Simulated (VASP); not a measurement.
# AlPCl2 in VASP: a series of runs, part 2 of 2

VASP 6.6.1.

### 4 Single point, PBE+D3(BJ)

Contents of INCAR:

```
SYSTEM = AlPCl2
ALGO     = Normal         ! electronic algorithm
DIPOL    = 0.5 0.5 0.472
EDIFF    = 1E-6           ! SCF threshold, eV
ENCUT    = 400            ! plane-wave cutoff, eV
GGA      = PE             ! functional
GGA_COMPAT= .FALSE.      
IDIPOL   = 3            
ISIF     = 2              ! what is computed and relaxed
ISMEAR   = 0              ! smearing method
IVDW     = 12             ! dispersion correction
LASPH    = .TRUE.         ! aspherical terms in the spheres
LCHARG   = .TRUE.         ! write CHGCAR
LDIPOL   = .TRUE.       
LELF     = .TRUE.         ! ELF
LREAL    = .FALSE.        ! projectors in reciprocal space
LVACPOTAV= .TRUE.       
LVHAR    = .TRUE.       
LWAVE    = .FALSE.        ! write WAVECAR
NBANDS   = 19             ! bands
NELM     = 120            ! most SCF steps
NELMDL   = -8           
PREC     = Accurate       ! precision mode
SIGMA    = 0.02           ! smearing width, eV
```

Contents of KPOINTS:

```
k-points
0
G
  9 9 1
  0 0 0
```

Contents of POSCAR:

```
AlPCl2
1.0
    3.9820000000      0.0000000000      0.0000000000
   -1.9910000000      3.4485131579      0.0000000000
    0.0000000000      0.0000000000     33.9600000000
Al P Cl
1 1 2
Direct
    0.3333333333      0.6666666667      0.4832838417
    0.6666666667      0.3333333333      0.4606814203
    0.3333333333      0.6666666667      0.5450521022
    0.6666666667      0.3333333333      0.3996751882
```

Potentials or basis: VASP PAW PBE potentials, release 64 (Al, P, Cl).

Run with:

```console
cat potpaw_PBE.64/Al/POTCAR potpaw_PBE.64/P/POTCAR potpaw_PBE.64/Cl/POTCAR > POTCAR
mpirun -np 1 vasp_std > vasp.out
```

OUTCAR:

```text
SYSTEM = AlPCl2
   EDIFF = 1E-6
   ENCUT = 400
   GGA = PE
   ISIF = 2
   ISMEAR = 0
   IVDW = 12
   LASPH = .TRUE.
   LREAL = .FALSE.
   NELM = 120
   NELMDL = -8
   PREC = Accurate
 IVDW          = 12

 ion  position               nearest neighbor table
   1  0.333  0.667  0.483-   3 2.10   2 2.42   2 2.42   2 2.42
   2  0.667  0.333  0.461-   4 2.07   1 2.42   1 2.42   1 2.42
   3  0.333  0.667  0.545-   1 2.10
   4  0.667  0.333  0.400-   2 2.07

  LATTYP: Found a hexagonal cell.
 ALAT       =     3.9820000000
 C/A-ratio  =     8.5283776996

  Lattice vectors:

 A1 = (   3.9820000000,   0.0000000000,   0.0000000000)
 A2 = (  -1.9910000000,   3.4485131579,   0.0000000000)
 A3 = (   0.0000000000,   0.0000000000,  33.9600000000)

Analysis of symmetry for initial positions (statically):
=====================================================================
 Subroutine PRICEL returns:
 Original cell was already a primitive cell.

 Routine SETGRP: Setting up the symmetry group for a
 hexagonal supercell.

 Subroutine GETGRP returns: Found  6 space group operations
 (whereof  6 operations were pure point group operations)
 out of a pool of 24 trial point group operations.

The static configuration has the point symmetry C_3v.

Analysis of symmetry for dynamics (positions and initial velocities):
=====================================================================
 Subroutine PRICEL returns:
 Original cell was already a primitive cell.

 Routine SETGRP: Setting up the symmetry group for a
 hexagonal supercell.

 Subroutine GETGRP returns: Found  6 space group operations
 (whereof  6 operations were pure point group operations)
 out of a pool of 24 trial point group operations.

The dynamic configuration has the point symmetry C_3v.

 Subroutine INISYM returns: Found  6 space group operations
 (whereof  6 operations are pure point group operations),
 and found     1 'primitive' translations

----------------------------------------------------------------------------------------

                                     Primitive cell

  volume of cell :     466.3380

  direct lattice vectors                    reciprocal lattice vectors
     3.982000000  0.000000000  0.000000000     0.251130085  0.144990022  0.000000000
    -1.991000000  3.448513158  0.000000000     0.000000000  0.289980045  0.000000000
     0.000000000  0.000000000 33.960000000     0.000000000  0.000000000  0.029446408

  length of vectors
     3.982000000  3.982000000 33.960000000     0.289980045  0.289980045  0.029446408

  position of ions in fractional coordinates (direct lattice)
     0.333333333  0.666666667  0.483283842
     0.666666667  0.333333333  0.460681420
     0.333333333  0.666666667  0.545052102
     0.666666667  0.333333333  0.399675188

  ion indices of the primitive-cell ions
   primitive index   ion index
                 1           1
                 2           2
                 3           3
                 4           4

----------------------------------------------------------------------------------------

 KPOINTS: k-points

Automatic generation of k-mesh.
 Grid dimensions read from file:
 generate k-points for:    9    9    1

 Generating k-lattice:

[... 27 lines left out ...]
  0.222222  0.222222  0.000000      6.000000
  0.333333  0.222222  0.000000     12.000000
  0.333333  0.333333  0.000000      2.000000
   k-points           NKPTS =     12   k-points in BZ     NKDIM =     12   number of bands    NBANDS=     19
   number of dos      NEDOS =    301   number of ions     NIONS =      4
   total plane-waves  NPLWV = 175616
   dimension x,y,z NGX =    28 NGY =   28 NGZ =  224
   dimension x,y,z NGXF=    56 NGYF=   56 NGZF=  448
   ions per type =               1   1   2
   NGX,Y,Z   is equivalent  to a cutoff of  11.69, 11.69, 10.97 a.u.
   NGXF,Y,Z  is equivalent  to a cutoff of  23.38, 23.38, 21.93 a.u.
 SYSTEM =  AlPCl2
   PREC   = accura    normal or accurate (medium, high low for compatibility)
   ISTART =      0    job   : 0-new  1-cont  2-samecut
   ICHARG =      2    charge: 1-file 2-atom 10-const
   ISPIN  =      1    spin polarized calculation?
   LNONCOLLINEAR =      F non collinear calculations
   LSORBIT =      F    spin-orbit coupling
   LASPH  =      T    aspherical Exc in radial PAW
   ENCUT  =  400.0 eV  29.40 Ry    5.42 a.u.   6.49  6.49 55.38*2*pi/ulx,y,z
   NELM   =    120;   NELMIN=  2; NELMDL= -8     # of ELM steps
   EDIFF  = 0.1E-05   stopping-criterion for ELM
   LREAL  =      F    real-space projection
   EDIFFG = 0.1E-04   stopping-criterion for IOM
   NSW    =      0    number of steps for IOM
   IBRION =     -1    ionic relax: 0-MD 1-quasi-New 2-CG
   NFREE  =      0    steps in history (QN), initial steepest desc. (CG)
   ISIF   =      2    stress and relaxation
   ISYM   =      2    0-nonsym 1-usesym 2-fastsym
   POTIM  = 0.5000    time-step for ionic-motion
   TEBEG  =    0.0;   TEEND  =   0.0 temperature during run
   PSTRESS=    0.0 pullay stress
   NELECT =      22.0000    total number of electrons
   NUPDOWN=      -1.0000    fix difference up-down
   EMIN   =  10.00;   EMAX   =-10.00  energy-range for DOS
   EFERMI =   0.00;   METHOD = LEGACY
   ISMEAR =     0;   SIGMA  =   0.02  broadening in eV -4-tet -1-fermi 0-gaus
   EFERMI_NEDOS =   21; number of points for ismear=-14 and -15
   IALGO  =     38    algorithm
   IMIX   =      4    mixing-type and parameters
     AMIX     =   0.40;   BMIX     =  1.00
     AMIX_MAG =   1.60;   BMIX_MAG =  1.00
  volume/ion in A,a.u.               =     116.58       786.75
  Fermi-wavevector in a.u.,A,eV,Ry     =   0.591537  1.117843  4.760901  0.349916
  Thomas-Fermi vector in A             =   1.640004
   LORBIT       =      0    0 simple, 1 ext, 2 COOP (PROOUT), +10 PAW based schemes
   GGA     = PE    functional components
   LHFCALC =     F    Hartree Fock is set to
   AEXX    =    0.0000 exact exchange contribution
   IVDW    =    12    specifies the selected vdW correction
   LEPSILON=     F    determine dielectric tensor
   LRPA    =     F    only Hartree local field effects (RPA)
 non-spin polarized calculation
 Gauss-broadening in eV      SIGMA  =   0.02
  energy-cutoff  :      400.00
  volume of cell :      466.34
 maximum number of plane-waves:      8541
 NGX is ok and might be reduce to    28
   NGX = 13   NGY = 13   NGZ =111

 dipolmoment           0.000000      0.000000     -0.000001 electrons x Angstroem

 number of electron      21.9999999 magnetization

 dipolmoment           0.000000      0.000000      0.091565 electrons x Angstroem

 Free energy of the ion-electron system (eV)
  ---------------------------------------------------
  ext. energy  EPLUGINS =         0.00000000
  ---------------------------------------------------
  free energy    TOTEN  =       -16.12341798 eV

  energy without entropy =      -16.12341798  energy(sigma->0) =      -16.12341798

 E-fermi :  -4.6371     XC(G=0):  -2.0721

 val. band max:       -4.7832300239   @ k =   0.0000   0.0000   0.0000
 cond. band min:      -2.8643235339   @ k =   0.0000   0.0000   0.0000
 fundamental gap:      1.9189064900
 Fermi energy:        -4.6370897154

 k-point     1 :       0.0000    0.0000    0.0000
  band No.  band energies     occupation
      1     -20.4592      2.00000
      2     -18.8498      2.00000
      3     -15.0341      2.00000
      4     -10.0402      2.00000
      5      -7.8765      2.00000
      6      -7.4219      2.00000
[... 241 lines left out ...]
      6      -8.8487      2.00000
[... 11 lines left out ...]
     18       4.1398      0.00000
     19       4.2389      0.00000

------------------------ aborting loop because EDIFF is reached ----------------------------------------

 Edisp (eV)   -0.65061

 E8    (eV) :    -0.2619

  FORCE on cell =-STRESS in cart. coord.  units (eV):
  Direction    XX          YY          ZZ          XY          YZ          ZX
  --------------------------------------------------------------------------------------
  -------------------------------------------------------------------------------------
  Total      -0.84931    -0.84931    -0.38363     0.00000    -0.00000    -0.00000
  in kB      -2.91793    -2.91793    -1.31802     0.00000    -0.00000    -0.00000
  external pressure =       -2.38 kB  Pullay stress =        0.00 kB

 VOLUME and BASIS-vectors are now :
 -----------------------------------------------------------------------------
  energy-cutoff  :      400.00
  volume of cell :      466.34
      direct lattice vectors                 reciprocal lattice vectors
     3.982000000  0.000000000  0.000000000     0.251130085  0.144990022  0.000000000
    -1.991000000  3.448513158  0.000000000     0.000000000  0.289980045  0.000000000
     0.000000000  0.000000000 33.960000000     0.000000000  0.000000000  0.029446408

 POSITION                                       TOTAL-FORCE (eV/Angst)
 -----------------------------------------------------------------------------------
     -0.00000      2.29901     16.41232        -0.000000      0.000000     -0.107250
      1.99100      1.14950     15.64474        -0.000000      0.000000      0.041635
     -0.00000      2.29901     18.50997         0.000000     -0.000000     -0.025054
      1.99100      1.14950     13.57297         0.000000      0.000000      0.090668
 -----------------------------------------------------------------------------------
    total drift:                                0.000000      0.000000      0.000337

  FREE ENERGIE OF THE ION-ELECTRON SYSTEM (eV)
  ---------------------------------------------------
  free  energy   TOTEN  =       -16.7740309388 eV

  energy  without entropy=      -16.7740309388  energy(sigma->0) =      -16.77403094

 vacuum level on the upper side and lower side of the slab         2.375         1.168
```

Run time: 3.6 min. Hardware: 1 thread of Intel Xeon 8481C, shared host; peak memory 0.47 GiB.

Results:

| Quantity | Value |
| --- | --- |
| Free energy | -16.7740 eV |
| Largest force | 0.107 eV/Å |
| Band gap on the k mesh | 1.92 eV |
| Dispersion energy per atom | -0.163 eV |

Forces on the atoms (eV/Å):
```
Al   0.000  0.000 -0.107
P    0.000  0.000  0.042
Cl   0.000  0.000 -0.025
Cl   0.000  0.000  0.091
```

### 5 Single point, PBE+D3(BJ)

This run uses another cell than the first one.

Contents of INCAR:

```
PREC = Accurate
ENCUT = 400
EDIFF = 1E-6
ISMEAR = 0
SIGMA = 0.02
LREAL = False
LASPH = True
NELM = 120
ALGO = Normal
ISIF = 2
LWAVE = False
LCHARG = True
LDIPOL = True
IDIPOL = 3
DIPOL = 0.5 0.5 0.472
GGA = PE
IVDW = 12
LELF = True
LVHAR = True
LVACPOTAV = True
NBANDS = 19
GGA_COMPAT = False
NELMDL = -8
```

Contents of KPOINTS:

```
Automatic mesh
0
Gamma
  9 9 1
```

Contents of POSCAR:

```
AlPCl2
1.0
    3.8250000000      0.0000000000      0.0000000000
   -1.9125000000      3.3125471695      0.0000000000
    0.0000000000      0.0000000000     33.9600000000
Al P Cl
1 1 2
Direct
    0.3333333333      0.6666666667      0.4836620782
    0.6666666667      0.3333333333      0.4602767898
    0.3333333333      0.6666666667      0.5475697700
    0.6666666667      0.3333333333      0.3971575203
```

Run with:

```console
cat potpaw_PBE.64/Al/POTCAR potpaw_PBE.64/P/POTCAR potpaw_PBE.64/Cl/POTCAR > POTCAR
mpirun -np 1 vasp_std > vasp.out
```

Run time: 3.2 min. Hardware: 1 thread of Intel Xeon (Emerald Rapids), shared host; peak memory 0.45 GiB.

Results (log left out):

```
Free energy                : -16.6485 eV
Largest force              : 1.176 eV/Å
Band gap on the k mesh     : 1.66 eV
Dispersion energy per atom : -0.176 eV
```

Forces in eV/Å, atoms in the order of the input:
```
Al   0.000  0.000  1.031
P    0.000  0.000 -1.094
Cl   0.000  0.000 -1.113
Cl   0.000  0.000  1.176
```

Levels at points of the mesh, in eV from the valence-band top:
| k point | band 7 | band 8 | band 9 | band 10 | band 11 | band 12 | band 13 | band 14 | band 15 | band 16 |
| --- | --- | --- | --- | --- | --- | --- | --- | --- | --- | --- |
| (0.00, 0.00, 0.00) | -2.23 | -0.81 | -0.81 | 0.00 | 0.00 | 1.66 | 3.52 | 5.08 | 5.08 | 5.67 |

### 6 Summary

```csv
cell,gap on the mesh (eV),largest force (eV/Å)
"a = 3.982, b = 3.982, c = 33.960 Å, angles 90.0, 90.0, 120.0°, 4 atoms, atomic positions A",1.81,1.55
"a = 4.087, b = 4.087, c = 33.960 Å, angles 90.0, 90.0, 120.0°, 4 atoms, atomic positions B",1.95,1.12
"a = 3.982, b = 3.982, c = 33.960 Å, angles 90.0, 90.0, 120.0°, 4 atoms, atomic positions C",1.92,0.11
"a = 3.825, b = 3.825, c = 33.960 Å, angles 90.0, 90.0, 120.0°, 4 atoms, atomic positions B",1.66,1.18
```

Alike in all rows: task single point; level PBE+D3(BJ); potentials or basis VASP PAW PBE potentials, release 64 (Al, P, Cl); no spin polarisation; k mesh 9 × 9 × 1; cutoff (eV) 400; smearing gaussian 0.02 eV.

Absolute energies hang on the potentials; compare differences alone.
